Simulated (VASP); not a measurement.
# Cr (P6/mmm) in VASP: further runs

Runs on Cr. Level: PBE. Tasks: single point, relaxation of cell and atoms.

Everything below comes from runs of VASP 6.6.1. Logs are shortened: lines on timing, memory, paths and dates and some standing lists are left out, and cuts for length are marked.

### Step 1. The cell of the first run

The structure is hexagonal, space group P6/mmm (No. 191). The conventional cell has a = 4.234 Å, b = 4.234 Å, c = 2.288 Å, α = 90.00°, β = 90.00°, γ = 120.00°. Within 3.0 Å of Cr (site symmetry 6/mmm) lie 14 Cr at 2.29 to 2.70 Å. Within 3.0 Å of Cr (site symmetry -6m2) lie 11 Cr at 2.29 to 2.70 Å.

### Step 2. Single point, PBE

INCAR

```
ALGO = Normal ; EDIFF = 1E-6
ENCUT = 520 ; GGA = PE
ISIF = 2 ; ISMEAR = 0
LASPH = T ; LCHARG = F
LREAL = F ; LWAVE = F
NBANDS = 25 ; NELM = 100
PREC = Accurate ; SIGMA = 0.1
```

KPOINTS

```
k-points
0
Gamma
  12 12 18
```

POSCAR

```
Cr
1.0
    4.2341563064      0.0000000000      0.0000000000
   -2.1170781532      3.6668869249      0.0000000000
    0.0000000000      0.0000000000      2.2877364194
Cr
3
Direct
    0.0000000000      0.0000000000      0.0000000000
    0.3333333333      0.6666666667      0.5000000000
    0.6666666667      0.3333333333      0.5000000000
```

Potentials or basis: VASP PAW PBE potentials, release 64 (Cr_pv).

Command:

```bash
> cat potpaw_PBE.64/Cr_pv/POTCAR > POTCAR
> mpirun -np 1 vasp_std > vasp.out
```

OUTCAR:

```text
EDIFF = 1E-6
   ENCUT = 520
   GGA = PE
   ISIF = 2
   ISMEAR = 0
   LASPH = T
   LREAL = F
   NELM = 100
   PREC = Accurate

 ion  position               nearest neighbor table
   1  0.000  0.000  0.000-   2 2.70   3 2.70   2 2.70   3 2.70   2 2.70   2 2.70   3 2.70   3 2.70
                             3 2.70   3 2.70   2 2.70   2 2.70
   2  0.333  0.667  0.500-   3 2.44   3 2.44   3 2.44   1 2.70   1 2.70   1 2.70   1 2.70   1 2.70
                             1 2.70
   3  0.667  0.333  0.500-   2 2.44   2 2.44   2 2.44   1 2.70   1 2.70   1 2.70   1 2.70   1 2.70
                             1 2.70

  LATTYP: Found a hexagonal cell.
 ALAT       =     4.2341563064
 C/A-ratio  =     0.5403051408

  Lattice vectors:

 A1 = (   4.2341563064,   0.0000000000,   0.0000000000)
 A2 = (  -2.1170781532,   3.6668869249,   0.0000000000)
 A3 = (   0.0000000000,   0.0000000000,   2.2877364194)

Analysis of symmetry for initial positions (statically):
=====================================================================
 Subroutine PRICEL returns:
 Original cell was already a primitive cell.

 Routine SETGRP: Setting up the symmetry group for a
 hexagonal supercell.

 Subroutine GETGRP returns: Found 24 space group operations
 (whereof 24 operations were pure point group operations)
 out of a pool of 24 trial point group operations.

The static configuration has the point symmetry D_6h.

Analysis of symmetry for dynamics (positions and initial velocities):
=====================================================================
 Subroutine PRICEL returns:
 Original cell was already a primitive cell.

 Routine SETGRP: Setting up the symmetry group for a
 hexagonal supercell.

 Subroutine GETGRP returns: Found 24 space group operations
 (whereof 24 operations were pure point group operations)
 out of a pool of 24 trial point group operations.

The dynamic configuration has the point symmetry D_6h.

 Subroutine INISYM returns: Found 24 space group operations
 (whereof 24 operations are pure point group operations),
 and found     1 'primitive' translations

----------------------------------------------------------------------------------------

                                     Primitive cell

  volume of cell :      35.5198

  direct lattice vectors                    reciprocal lattice vectors
     4.234156306  0.000000000  0.000000000     0.236174559  0.136355445  0.000000000
    -2.117078153  3.666886925  0.000000000     0.000000000  0.272710891  0.000000000
     0.000000000  0.000000000  2.287736419     0.000000000  0.000000000  0.437113293

  length of vectors
     4.234156306  4.234156306  2.287736419     0.272710891  0.272710891  0.437113293

  position of ions in fractional coordinates (direct lattice)
     0.000000000  0.000000000  0.000000000
     0.333333333  0.666666667  0.500000000
     0.666666667  0.333333333  0.500000000

  ion indices of the primitive-cell ions
   primitive index   ion index
                 1           1
                 2           2
                 3           3

----------------------------------------------------------------------------------------

 KPOINTS: k-points

Automatic generation of k-mesh.
 Grid dimensions read from file:
 generate k-points for:   12   12   18

 Generating k-lattice:

  Cartesian coordinates                     Fractional coordinates (reciprocal lattice)
     0.019681213  0.011362954  0.000000000     0.083333333  0.000000000  0.000000000
     0.000000000  0.022725908  0.000000000     0.000000000  0.083333333  0.000000000
     0.000000000  0.000000000  0.024284072     0.000000000  0.000000000  0.055555556

  Length of vectors
     0.022725908  0.022725908  0.024284072

  Shift w.r.t. Gamma in fractional coordinates (k-lattice)
     0.000000000  0.000000000  0.000000000

 Subroutine IBZKPT returns following result:
 ===========================================

 Found    190 irreducible k-points:

 Following reciprocal coordinates:
            Coordinates               Weight
  0.000000  0.000000  0.000000      1.000000
  0.083333  0.000000  0.000000      6.000000
  0.166667 -0.000000  0.000000      6.000000
  0.250000 -0.000000  0.000000      6.000000
  0.333333  0.000000  0.000000      6.000000
  0.416667  0.000000  0.000000      6.000000
[... 16 lines left out ...]
  0.250000 -0.000000  0.055556     12.000000
  0.333333  0.000000  0.055556     12.000000
 [... further k-points ...]
   k-points           NKPTS =    190   k-points in BZ     NKDIM =    190   number of bands    NBANDS=     25
   number of dos      NEDOS =    301   number of ions     NIONS =      3
   total plane-waves  NPLWV =  18432
   dimension x,y,z NGX =    32 NGY =   32 NGZ =   18
   dimension x,y,z NGXF=    64 NGYF=   64 NGZF=   36
   ions per type =               3
   NGX,Y,Z   is equivalent  to a cutoff of  12.56, 12.56, 13.08 a.u.
   NGXF,Y,Z  is equivalent  to a cutoff of  25.13, 25.13, 26.16 a.u.
 SYSTEM =  unknown system
   PREC   = accura    normal or accurate (medium, high low for compatibility)
   ISTART =      0    job   : 0-new  1-cont  2-samecut
   ICHARG =      2    charge: 1-file 2-atom 10-const
   ISPIN  =      1    spin polarized calculation?
   LNONCOLLINEAR =      F non collinear calculations
   LSORBIT =      F    spin-orbit coupling
   LASPH  =      T    aspherical Exc in radial PAW
   ENCUT  =  520.0 eV  38.22 Ry    6.18 a.u.   7.87  7.87  4.25*2*pi/ulx,y,z
   NELM   =    100;   NELMIN=  2; NELMDL= -5     # of ELM steps
   EDIFF  = 0.1E-05   stopping-criterion for ELM
   LREAL  =      F    real-space projection
   EDIFFG = 0.1E-04   stopping-criterion for IOM
   NSW    =      0    number of steps for IOM
   IBRION =     -1    ionic relax: 0-MD 1-quasi-New 2-CG
   NFREE  =      0    steps in history (QN), initial steepest desc. (CG)
   ISIF   =      2    stress and relaxation
   ISYM   =      2    0-nonsym 1-usesym 2-fastsym
   POTIM  = 0.5000    time-step for ionic-motion
   TEBEG  =    0.0;   TEEND  =   0.0 temperature during run
   PSTRESS=    0.0 pullay stress
   NELECT =      36.0000    total number of electrons
   NUPDOWN=      -1.0000    fix difference up-down
   EMIN   =  10.00;   EMAX   =-10.00  energy-range for DOS
   EFERMI =   0.00;   METHOD = LEGACY
   ISMEAR =     0;   SIGMA  =   0.10  broadening in eV -4-tet -1-fermi 0-gaus
   EFERMI_NEDOS =   21; number of points for ismear=-14 and -15
   IALGO  =     38    algorithm
   IMIX   =      4    mixing-type and parameters
     AMIX     =   0.40;   BMIX     =  1.00
     AMIX_MAG =   1.60;   BMIX_MAG =  1.00
  volume/ion in A,a.u.               =      11.84        79.90
  Fermi-wavevector in a.u.,A,eV,Ry     =   1.644443  3.107547 36.792784  2.704193
  Thomas-Fermi vector in A             =   2.734408
   LORBIT       =      0    0 simple, 1 ext, 2 COOP (PROOUT), +10 PAW based schemes
   GGA     = PE    functional components
   LHFCALC =     F    Hartree Fock is set to
   AEXX    =    0.0000 exact exchange contribution
   IVDW    =     0    specifies the selected vdW correction
   LEPSILON=     F    determine dielectric tensor
   LRPA    =     F    only Hartree local field effects (RPA)
 non-spin polarized calculation
 Gauss-broadening in eV      SIGMA  =   0.10
  energy-cutoff  :      520.00
  volume of cell :       35.52
 maximum number of plane-waves:       975
 NGX is ok and might be reduce to    32
   NGX = 15   NGY = 15   NGZ =  9

 number of electron      35.9999986 magnetization

 Free energy of the ion-electron system (eV)
  ---------------------------------------------------
  ext. energy  EPLUGINS =         0.00000000
  ---------------------------------------------------
  free energy    TOTEN  =       -27.52707123 eV

  energy without entropy =      -27.49668202  energy(sigma->0) =      -27.51187662

 E-fermi :  10.5614     XC(G=0): -13.4985

 val. band max:       10.5605144734   @ k =   0.3333   0.3333   0.4444
 cond. band min:      10.5673859317   @ k =   0.1667  -0.0000   0.5000
 fundamental gap:      0.0068714583
 Fermi energy:        10.5613757599

 k-point     1 :       0.0000    0.0000    0.0000
  band No.  band energies     occupation
      1     -32.5740      2.00000
      2     -32.5740      2.00000
      3     -32.5656      2.00000
      4     -32.5656      2.00000
      5     -32.0230      2.00000
      6     -32.0230      2.00000
[... 17 lines left out ...]
     24      13.1954      0.00000
     25      13.1954      0.00000

 k-point     2 :       0.0833    0.0000    0.0000
  band No.  band energies     occupation
      1     -32.6298      2.00000
      2     -32.6222      2.00000
      3     -32.5072      2.00000
      4     -32.5019      2.00000
      5     -32.0390      2.00000
      6     -32.0254      2.00000
[... 17 lines left out ...]
     24      13.1452      0.00000
     25      13.1867      0.00000

 k-point     3 :       0.1667   -0.0000    0.0000
  band No.  band energies     occupation
      1     -32.6838      2.00000
      2     -32.6512      2.00000
      3     -32.4456      2.00000
      4     -32.4295      2.00000
      5     -32.0838      2.00000
      6     -32.0323      2.00000
[... 17 lines left out ...]
     24      13.0032      0.00000
     25      13.1603      0.00000

 k-point     4 :       0.2500   -0.0000    0.0000
  band No.  band energies     occupation
      1     -32.7293      2.00000
      2     -32.6524      2.00000
      3     -32.3886      2.00000
      4     -32.3684      2.00000
      5     -32.1458      2.00000
      6     -32.0432      2.00000
[... 17 lines left out ...]
     24      12.7943      0.00000
     25      13.1156      0.00000
[... 477 lines left out ...]
 k-point    22 :       0.1667   -0.0000    0.0556
  band No.  band energies     occupation
      1     -32.6769      2.00000
      2     -32.6447      2.00000
      3     -32.4416      2.00000
      4     -32.4259      2.00000
      5     -32.0829      2.00000
      6     -32.0304      2.00000
[... 17 lines left out ...]
     24      12.9179      0.00000
     25      13.0812      0.00000

 k-point    23 :       0.2500   -0.0000    0.0556
  band No.  band energies     occupation
      1     -32.7218      2.00000
      2     -32.6460      2.00000
      3     -32.3854      2.00000
      4     -32.3660      2.00000
      5     -32.1442      2.00000
      6     -32.0409      2.00000
[... 17 lines left out ...]
     24      12.7000      0.00000
     25      13.0301      0.00000

 k-point    24 :       0.3333    0.0000    0.0556
  band No.  band energies     occupation
      1     -32.7558      2.00000
      2     -32.6188      2.00000
      3     -32.3502      2.00000
      4     -32.3381      2.00000
      5     -32.1895      2.00000
      6     -32.0535      2.00000
[... 17 lines left out ...]
     24      12.6178      0.00000
     25      12.9567      0.00000

 [... further k-points ...]
[... 5 lines left out ...]
  --------------------------------------------------------------------------------------
  -------------------------------------------------------------------------------------
  Total       -0.0836705     -0.0836705     -0.0826840      0.0000000      0.0000000      0.0000000
  in kB       -3.7740945     -3.7740945     -3.7295957      0.0000000      0.0000000      0.0000000
  external PRESSURE =      -3.7592615 kB  Pullay stress =       0.0000000 kB

 VOLUME and BASIS-vectors are now :
 -----------------------------------------------------------------------------
  energy-cutoff  :      520.00
  volume of cell :       35.52
      direct lattice vectors                 reciprocal lattice vectors
     4.234156306  0.000000000  0.000000000     0.236174559  0.136355445  0.000000000
    -2.117078153  3.666886925  0.000000000     0.000000000  0.272710891  0.000000000
     0.000000000  0.000000000  2.287736419     0.000000000  0.000000000  0.437113293

 POSITION                                       TOTAL-FORCE (eV/Angst)
 -----------------------------------------------------------------------------------
      0.00000      0.00000      0.00000         0.000000      0.000000      0.000000
     -0.00000      2.44459      1.14387         0.000000     -0.000000     -0.000000
      2.11708      1.22230      1.14387        -0.000000      0.000000      0.000000
 -----------------------------------------------------------------------------------
    total drift:                               -0.000000      0.000000      0.000000

  FREE ENERGIE OF THE ION-ELECTRON SYSTEM (eV)
  ---------------------------------------------------
  free  energy   TOTEN  =       -27.5270712260 eV

  energy  without entropy=      -27.4966820180  energy(sigma->0) =      -27.51187662
```

Wall time 66 s (1 thread of Intel Xeon Platinum 8488C (Sapphire Rapids), shared host); peak memory 0.24 GiB.

What came out:

```yaml
Free_energy: -27.5271 eV
Pressure: -0.4 GPa
Band_gap_on_the_k_mesh: zero (band 18 reaches 10.98 eV, above the bottom of band 19 at 10.24 eV)
```

Caveat: the run has no spin polarisation. Spin polarisation is off, so any magnetic state and its effect on volume and gap are missing.

### Step 3. Relaxation of cell and atoms, PBE

This run uses another cell than the first one, of 11.81 Å³/atom, 0.998 times its volume.

INCAR

```
PREC     = Accurate       # precision mode
ENCUT    = 600            # plane-wave cutoff, eV
EDIFF    = 1E-6           # SCF threshold, eV
ISMEAR   = 0              # smearing method
SIGMA    = 0.1            # smearing width, eV
LREAL    = F              # projectors in reciprocal space
LASPH    = T              # aspherical terms in the spheres
NELM     = 100            # most SCF steps
ALGO     = Normal         # electronic algorithm
ISIF     = 3              # what is computed and relaxed
LWAVE    = F              # write WAVECAR
LCHARG   = F              # write CHGCAR
GGA      = PE             # functional
IBRION   = 2              # ionic algorithm
NSW      = 100            # ionic steps
EDIFFG   = -0.01          # ionic threshold
```

KPOINTS

```
Automatic mesh
0
Gamma
  12 12 18
```

POSCAR

```
Cr
1.0
    4.2527308765      0.0000000000      0.0000000000
   -2.1263654383      3.6829729745      0.0000000000
    0.0000000000      0.0000000000      2.2629450762
Cr
3
Direct
    0.0000000000      0.0000000000      0.0000000000
    0.3333333333      0.6666666667      0.5000000000
    0.6666666667      0.3333333333      0.5000000000
```

Potentials or basis: VASP PAW PBE potentials, release 64 (Cr_pv).

Command:

```bash
> cat potpaw_PBE.64/Cr_pv/POTCAR > POTCAR
> mpirun -np 1 vasp_std > vasp.out
```

OUTCAR:

```text
PREC = Accurate
   ENCUT = 600
   EDIFF = 1E-6
   ISMEAR = 0
   LREAL = F
   LASPH = T
   NELM = 100
   ISIF = 3
   GGA = PE
   IBRION = 2
   NSW = 100
   EDIFFG = -0.01

 ion  position               nearest neighbor table
   1  0.000  0.000  0.000-   2 2.70   3 2.70   2 2.70   3 2.70   3 2.70   3 2.70   2 2.70   2 2.70
                             3 2.70   3 2.70   2 2.70   2 2.70
   2  0.333  0.667  0.500-   3 2.46   3 2.46   3 2.46   1 2.70   1 2.70   1 2.70   1 2.70   1 2.70
                             1 2.70
   3  0.667  0.333  0.500-   2 2.46   2 2.46   2 2.46   1 2.70   1 2.70   1 2.70   1 2.70   1 2.70
                             1 2.70

  LATTYP: Found a hexagonal cell.
 ALAT       =     4.2527308765
 C/A-ratio  =     0.5321157491

  Lattice vectors:

 A1 = (   4.2527308765,   0.0000000000,   0.0000000000)
 A2 = (  -2.1263654383,   3.6829729745,   0.0000000000)
 A3 = (   0.0000000000,   0.0000000000,   2.2629450762)

Analysis of symmetry for initial positions (statically):
=====================================================================
 Subroutine PRICEL returns:
 Original cell was already a primitive cell.
[... 175 lines left out ...]

------------------------ aborting loop because EDIFF is reached ----------------------------------------

  FORCE on cell =-STRESS in cart. coord.  units (eV):
  Direction    XX          YY          ZZ          XY          YZ          ZX
  --------------------------------------------------------------------------------------
  -------------------------------------------------------------------------------------
  Total       -0.3424367     -0.3424367      0.9349663      0.0000000     -0.0000000     -0.0000000
  in kB      -15.4792675    -15.4792675     42.2635631      0.0000000     -0.0000000     -0.0000000
  external PRESSURE =       3.7683427 kB  Pullay stress =       0.0000000 kB
[... 135 lines left out ...]
--------------------------------------- Ionic step        5  -------------------------------------------

 number of electron      35.9999979 magnetization

 Free energy of the ion-electron system (eV)
  ---------------------------------------------------
  ext. energy  EPLUGINS =         0.00000000
  ---------------------------------------------------
  free energy    TOTEN  =       -27.52662149 eV

  energy without entropy =      -27.49627880  energy(sigma->0) =      -27.51145014

 E-fermi :  10.5821     XC(G=0): -13.5072

 val. band max:       10.5819250026   @ k =   0.3333   0.3333   0.4444
 cond. band min:      10.5879643375   @ k =   0.1667   0.0000   0.5000
 fundamental gap:      0.0060393349
 Fermi energy:        10.5821058408

 k-point     1 :       0.0000    0.0000    0.0000
  band No.  band energies     occupation
      1     -32.5542      2.00000
      2     -32.5542      2.00000
      3     -32.5451      2.00000
      4     -32.5451      2.00000
      5     -32.0002      2.00000
      6     -32.0002      2.00000
[... 589 lines left out ...]
     21      11.6622      0.00000
     22      12.4367      0.00000

 [... further k-points ...]
[... 5 lines left out ...]
  --------------------------------------------------------------------------------------
  -------------------------------------------------------------------------------------
  Total        0.0035060      0.0035060      0.0007242     -0.0000000     -0.0000000      0.0000000
  in kB        0.1583868      0.1583868      0.0327174     -0.0000000     -0.0000000      0.0000000
  external PRESSURE =       0.1164970 kB  Pullay stress =       0.0000000 kB
[... 18 lines left out ...]
  FREE ENERGIE OF THE ION-ELECTRON SYSTEM (eV)
  ---------------------------------------------------
  free  energy   TOTEN  =       -27.5266214860 eV

  energy  without entropy=      -27.4962788031  energy(sigma->0) =      -27.51145014

 reached required accuracy - stopping structural energy minimisation
```

CONTCAR:

```text
Cr
   1.00000000000000
     4.2317669964336355    0.0000000000002840    0.0000000000000000
    -2.1158834982663257    3.6648177218006062   -0.0000000000000000
    -0.0000000000000000   -0.0000000000000000    2.2868336425117639
  Cr
     3
Direct
     0.0000000000000000    0.0000000000000000    0.0000000000000000
     0.3333333332999970    0.6666666667000030    0.5000000000000000
     0.6666666667000030    0.3333333332999970    0.5000000000000000

  0.00000000E+00  0.00000000E+00  0.00000000E+00
  0.00000000E+00  0.00000000E+00  0.00000000E+00
  0.00000000E+00  0.00000000E+00  0.00000000E+00
```

Run time: 5.3 min. Hardware: 1 thread of Intel Xeon Platinum 8488C (Sapphire Rapids), shared host; peak memory 0.27 GiB.

What came out:

* Free energy: -27.5266 eV
* Relaxed volume: 11.82 Å³/atom
* Relaxed cell: a = 4.232 Å, b = 4.232 Å, c = 2.287 Å, α = 90.00°, β = 90.00°, γ = 120.00°
* Space group after relaxing (to 0.05 Å): P6/mmm (No. 191)
* Energy gained by relaxing: 2.2 meV/atom
* Ionic steps: 5
* Pressure after relaxing: 0.0 GPa
* Band gap on the k mesh: zero (band 18 reaches 11.00 eV, above the bottom of band 19 at 10.26 eV)

The path:
```
step  energy change (eV)  largest force (eV/Å)  pressure (GPa)  volume (Å³)
   1              0.0000                0.0000            0.38        35.44
   2             -0.0056                0.0000           -0.79        35.58
   3             -0.0064                0.0000           -0.55        35.54
   4             -0.0063                0.0000            0.73        35.35
   5             -0.0066                0.0000            0.01        35.47
```

Final structure:
```
Cr
1.0
     4.23177    0.00000    0.00000
    -2.11588    3.66482    0.00000
     0.00000    0.00000    2.28683
Cr
3
Cartesian
  0.0000 0.0000 0.0000
  0.0000 2.4432 1.1434
  2.1159 1.2216 1.1434
```

Caveat: the run has no spin polarisation. Spin polarisation is off, so any magnetic state and its effect on volume and gap are missing.
